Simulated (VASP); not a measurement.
# InP (F-43m) in VASP: single point with LDA

Aim: the single point of InP with LDA.

All numbers are computed with VASP 6.6.1; they aren't measurements. Logs are shortened: lines on timing, memory, paths and dates and some standing lists are left out, and cuts for length are marked.

## 1. The cell of the first run

The structure is cubic, space group F-43m (No. 216). Conventional cell: a = 5.827 Å, b = 5.827 Å, c = 5.827 Å, α = 90.00°, β = 90.00°, γ = 90.00°. Within 3.3 Å of In (site symmetry -43m) lie 4 P at 2.52 Å. P (site symmetry -43m) has 4 In at 2.52 Å within 3.3 Å.

## 2. Single point, LDA

The input, INCAR:

```
SYSTEM = InP
PREC = Accurate
ENCUT = 500
EDIFF = 1E-6
ISMEAR = 0
SIGMA = 0.02
LREAL = .FALSE.
LASPH = .TRUE.
NELM = 120
ALGO = Normal
ISIF = 2
LWAVE = .FALSE.
LCHARG = .FALSE.
NBANDS = 16
GGA_COMPAT = .FALSE.
```

The input, KPOINTS:

```
regular mesh
0
G
  10 10 10
  0 0 0
```

The input, POSCAR:

```
InP
1.0
    0.0000000000      2.9134252615      2.9134252615
    2.9134252615      0.0000000000      2.9134252615
    2.9134252615      2.9134252615      0.0000000000
In P
1 1
Direct
    0.0000000000      0.0000000000      0.0000000000
    0.2500000000      0.2500000000      0.2500000000
```

Potentials or basis: VASP PAW LDA potentials, release 64 (In_d, P).

Run with:

```bash
cat potpaw_LDA.64/In_d/POTCAR potpaw_LDA.64/P/POTCAR > POTCAR
mpirun -np 1 vasp_std > vasp.out
```

OUTCAR:

```text
SYSTEM = InP
   PREC = Accurate
   ENCUT = 500
   EDIFF = 1E-6
   ISMEAR = 0
   LREAL = .FALSE.
   LASPH = .TRUE.
   NELM = 120
   ISIF = 2

 ion  position               nearest neighbor table
   1  0.000  0.000  0.000-   2 2.52   2 2.52   2 2.52   2 2.52
   2  0.250  0.250  0.250-   1 2.52   1 2.52   1 2.52   1 2.52

  LATTYP: Found a face centered cubic cell.
 ALAT       =     5.8268505230

  Lattice vectors:

 A1 = (   0.0000000000,   2.9134252615,   2.9134252615)
 A2 = (   2.9134252615,   0.0000000000,   2.9134252615)
 A3 = (   2.9134252615,   2.9134252615,   0.0000000000)

Analysis of symmetry for initial positions (statically):
=====================================================================
 Subroutine PRICEL returns:
 Original cell was already a primitive cell.

 Routine SETGRP: Setting up the symmetry group for a
 face centered cubic supercell.

 Subroutine GETGRP returns: Found 24 space group operations
 (whereof 24 operations were pure point group operations)
 out of a pool of 48 trial point group operations.

The static configuration has the point symmetry T_d .

Analysis of symmetry for dynamics (positions and initial velocities):
=====================================================================
 Subroutine PRICEL returns:
 Original cell was already a primitive cell.

 Routine SETGRP: Setting up the symmetry group for a
 face centered cubic supercell.

 Subroutine GETGRP returns: Found 24 space group operations
 (whereof 24 operations were pure point group operations)
 out of a pool of 48 trial point group operations.

The dynamic configuration has the point symmetry T_d .

 Subroutine INISYM returns: Found 24 space group operations
 (whereof 24 operations are pure point group operations),
 and found     1 'primitive' translations

----------------------------------------------------------------------------------------

                                     Primitive cell

  volume of cell :      49.4586

  direct lattice vectors                    reciprocal lattice vectors
     0.000000000  2.913425262  2.913425262    -0.171619299  0.171619299  0.171619299
     2.913425262  0.000000000  2.913425262     0.171619299 -0.171619299  0.171619299
     2.913425262  2.913425262  0.000000000     0.171619299  0.171619299 -0.171619299

  length of vectors
     4.120205518  4.120205518  4.120205518     0.297253345  0.297253345  0.297253345

  position of ions in fractional coordinates (direct lattice)
     0.000000000  0.000000000  0.000000000
     0.250000000  0.250000000  0.250000000

  ion indices of the primitive-cell ions
   primitive index   ion index
                 1           1
                 2           2

----------------------------------------------------------------------------------------

 KPOINTS: regular mesh

Automatic generation of k-mesh.
 Grid dimensions read from file:
 generate k-points for:   10   10   10

 Generating k-lattice:

  Cartesian coordinates                     Fractional coordinates (reciprocal lattice)
    -0.017161930  0.017161930  0.017161930     0.100000000  0.000000000  0.000000000
     0.017161930 -0.017161930  0.017161930     0.000000000  0.100000000  0.000000000
     0.017161930  0.017161930 -0.017161930     0.000000000  0.000000000  0.100000000

  Length of vectors
     0.029725334  0.029725334  0.029725334

  Shift w.r.t. Gamma in fractional coordinates (k-lattice)
     0.000000000  0.000000000  0.000000000

 Subroutine IBZKPT returns following result:
 ===========================================

 Found     47 irreducible k-points:

 Following reciprocal coordinates:
            Coordinates               Weight
  0.000000  0.000000  0.000000      1.000000
  0.100000  0.000000  0.000000      8.000000
  0.200000  0.000000  0.000000      8.000000
  0.300000  0.000000  0.000000      8.000000
  0.400000  0.000000  0.000000      8.000000
  0.500000  0.000000  0.000000      4.000000
[... 16 lines left out ...]
  0.300000  0.300000  0.000000      6.000000
  0.400000  0.300000  0.000000     24.000000
 [... further k-points ...]
   k-points           NKPTS =     47   k-points in BZ     NKDIM =     47   number of bands    NBANDS=     16
   number of dos      NEDOS =    301   number of ions     NIONS =      2
   total plane-waves  NPLWV =  27000
   dimension x,y,z NGX =    30 NGY =   30 NGZ =   30
   dimension x,y,z NGXF=    60 NGYF=   60 NGZF=   60
   ions per type =               1   1
   NGX,Y,Z   is equivalent  to a cutoff of  12.10, 12.10, 12.10 a.u.
   NGXF,Y,Z  is equivalent  to a cutoff of  24.21, 24.21, 24.21 a.u.
 SYSTEM =  InP
   PREC   = accura    normal or accurate (medium, high low for compatibility)
   ISTART =      0    job   : 0-new  1-cont  2-samecut
   ICHARG =      2    charge: 1-file 2-atom 10-const
   ISPIN  =      1    spin polarized calculation?
   LNONCOLLINEAR =      F non collinear calculations
   LSORBIT =      F    spin-orbit coupling
   LASPH  =      T    aspherical Exc in radial PAW
   ENCUT  =  500.0 eV  36.75 Ry    6.06 a.u.   7.51  7.51  7.51*2*pi/ulx,y,z
   NELM   =    120;   NELMIN=  2; NELMDL= -5     # of ELM steps
   EDIFF  = 0.1E-05   stopping-criterion for ELM
   LREAL  =      F    real-space projection
   EDIFFG = 0.1E-04   stopping-criterion for IOM
   NSW    =      0    number of steps for IOM
   IBRION =     -1    ionic relax: 0-MD 1-quasi-New 2-CG
   NFREE  =      0    steps in history (QN), initial steepest desc. (CG)
   ISIF   =      2    stress and relaxation
   ISYM   =      2    0-nonsym 1-usesym 2-fastsym
   POTIM  = 0.5000    time-step for ionic-motion
   TEBEG  =    0.0;   TEEND  =   0.0 temperature during run
   PSTRESS=    0.0 pullay stress
   NELECT =      18.0000    total number of electrons
   NUPDOWN=      -1.0000    fix difference up-down
   EMIN   =  10.00;   EMAX   =-10.00  energy-range for DOS
   EFERMI =   0.00;   METHOD = LEGACY
   ISMEAR =     0;   SIGMA  =   0.02  broadening in eV -4-tet -1-fermi 0-gaus
   EFERMI_NEDOS =   21; number of points for ismear=-14 and -15
   IALGO  =     38    algorithm
   IMIX   =      4    mixing-type and parameters
     AMIX     =   0.40;   BMIX     =  1.00
     AMIX_MAG =   1.60;   BMIX_MAG =  1.00
  volume/ion in A,a.u.               =      24.73       166.88
  Fermi-wavevector in a.u.,A,eV,Ry     =   1.168831  2.208771 18.587821  1.366166
  Thomas-Fermi vector in A             =   2.305312
   LORBIT       =      0    0 simple, 1 ext, 2 COOP (PROOUT), +10 PAW based schemes
   GGA     = CA    functional components
   LHFCALC =     F    Hartree Fock is set to
   AEXX    =    0.0000 exact exchange contribution
   IVDW    =     0    specifies the selected vdW correction
   LEPSILON=     F    determine dielectric tensor
   LRPA    =     F    only Hartree local field effects (RPA)
 non-spin polarized calculation
 Gauss-broadening in eV      SIGMA  =   0.02
  energy-cutoff  :      500.00
  volume of cell :       49.46
 maximum number of plane-waves:      1279
   NGX = 15   NGY = 15   NGZ = 15

 number of electron      18.0000011 magnetization

 Free energy of the ion-electron system (eV)
  ---------------------------------------------------
  ext. energy  EPLUGINS =         0.00000000
  ---------------------------------------------------
  free energy    TOTEN  =        -9.67415595 eV

  energy without entropy =       -9.67415595  energy(sigma->0) =       -9.67415595

 E-fermi :   5.3053     XC(G=0):  -9.6867

 val. band max:        5.2036372777   @ k =   0.0000   0.0000   0.0000
 cond. band min:       5.8096700715   @ k =   0.0000   0.0000   0.0000
 fundamental gap:      0.6060327938
 Fermi energy:         5.3052687902

 k-point     1 :       0.0000    0.0000    0.0000
  band No.  band energies     occupation
      1      -9.0203      2.00000
      2      -9.0203      2.00000
      3      -9.0203      2.00000
      4      -8.8563      2.00000
      5      -8.8563      2.00000
      6      -6.4637      2.00000
[... 8 lines left out ...]
     15      14.6831      0.00000
     16      14.6831      0.00000

 k-point     2 :       0.1000    0.0000    0.0000
  band No.  band energies     occupation
      1      -9.0338      2.00000
      2      -9.0151      2.00000
      3      -9.0151      2.00000
      4      -8.8564      2.00000
      5      -8.8564      2.00000
      6      -6.3446      2.00000
[... 8 lines left out ...]
     15      14.1461      0.00000
     16      14.1559      0.00000

 k-point     3 :       0.2000    0.0000    0.0000
  band No.  band energies     occupation
      1      -9.0676      2.00000
      2      -9.0023      2.00000
      3      -9.0023      2.00000
      4      -8.8553      2.00000
      5      -8.8553      2.00000
      6      -6.0019      2.00000
[... 8 lines left out ...]
     15      13.7045      0.00000
     16      14.3841      0.00000

 k-point     4 :       0.3000    0.0000    0.0000
  band No.  band energies     occupation
      1      -9.1068      2.00000
      2      -8.9891      2.00000
      3      -8.9891      2.00000
      4      -8.8511      2.00000
      5      -8.8511      2.00000
      6      -5.4862      2.00000
[... 8 lines left out ...]
     15      13.9971      0.00000
     16      13.9971      0.00000
[... 324 lines left out ...]
 k-point    22 :      -0.2000    0.2000    0.0000
  band No.  band energies     occupation
      1      -9.1173      2.00000
      2      -8.9802      2.00000
      3      -8.9790      2.00000
      4      -8.8618      2.00000
      5      -8.8476      2.00000
      6      -5.3124      2.00000
[... 8 lines left out ...]
     15      15.4132      0.00000
     16      16.4474      0.00000

 k-point    23 :       0.3000    0.3000    0.0000
  band No.  band energies     occupation
      1      -9.1583      2.00000
      2      -8.9479      2.00000
      3      -8.9479      2.00000
      4      -8.8915      2.00000
      5      -8.8315      2.00000
      6      -5.1630      2.00000
[... 8 lines left out ...]
     15      15.4183      0.00000
     16      18.0409      0.00000

 k-point    24 :       0.4000    0.3000    0.0000
  band No.  band energies     occupation
      1      -9.1788      2.00000
      2      -8.9382      2.00000
      3      -8.9344      2.00000
      4      -8.8955      2.00000
      5      -8.8276      2.00000
      6      -4.7215      2.00000
[... 8 lines left out ...]
     15      15.8392      0.00000
     16      17.9083      0.00000

 [... further k-points ...]

------------------------ aborting loop because EDIFF is reached ----------------------------------------

  FORCE on cell =-STRESS in cart. coord.  units (eV):
  Direction    XX          YY          ZZ          XY          YZ          ZX
  --------------------------------------------------------------------------------------
  -------------------------------------------------------------------------------------
  Total        0.0058712      0.0058712      0.0058712      0.0000000     -0.0000000     -0.0000000
  in kB        0.1901946      0.1901946      0.1901946      0.0000000     -0.0000000     -0.0000000
  external PRESSURE =       0.1901946 kB  Pullay stress =       0.0000000 kB

 VOLUME and BASIS-vectors are now :
 -----------------------------------------------------------------------------
  energy-cutoff  :      500.00
  volume of cell :       49.46
      direct lattice vectors                 reciprocal lattice vectors
     0.000000000  2.913425262  2.913425262    -0.171619299  0.171619299  0.171619299
     2.913425262  0.000000000  2.913425262     0.171619299 -0.171619299  0.171619299
     2.913425262  2.913425262  0.000000000     0.171619299  0.171619299 -0.171619299

 POSITION                                       TOTAL-FORCE (eV/Angst)
 -----------------------------------------------------------------------------------
      0.00000      0.00000      0.00000         0.000000      0.000000      0.000000
      1.45671      1.45671      1.45671        -0.000000     -0.000000     -0.000000
 -----------------------------------------------------------------------------------
    total drift:                               -0.000000     -0.000000     -0.000000

  FREE ENERGIE OF THE ION-ELECTRON SYSTEM (eV)
  ---------------------------------------------------
  free  energy   TOTEN  =        -9.6741559519 eV

  energy  without entropy=       -9.6741559519  energy(sigma->0) =       -9.67415595
```

Run time: 42 s. Hardware: 1 thread of Intel Xeon 8481C, shared host; peak memory 0.17 GiB.

What came out:

```
Free energy            : -9.6742 eV
Pressure               : 0.0 GPa
Band gap on the k mesh : 0.61 eV
```

Caveat: semilocal functionals underestimate gaps, and a narrow one can read as zero; spin-orbit coupling is left out, which moves the levels of the heavy elements.
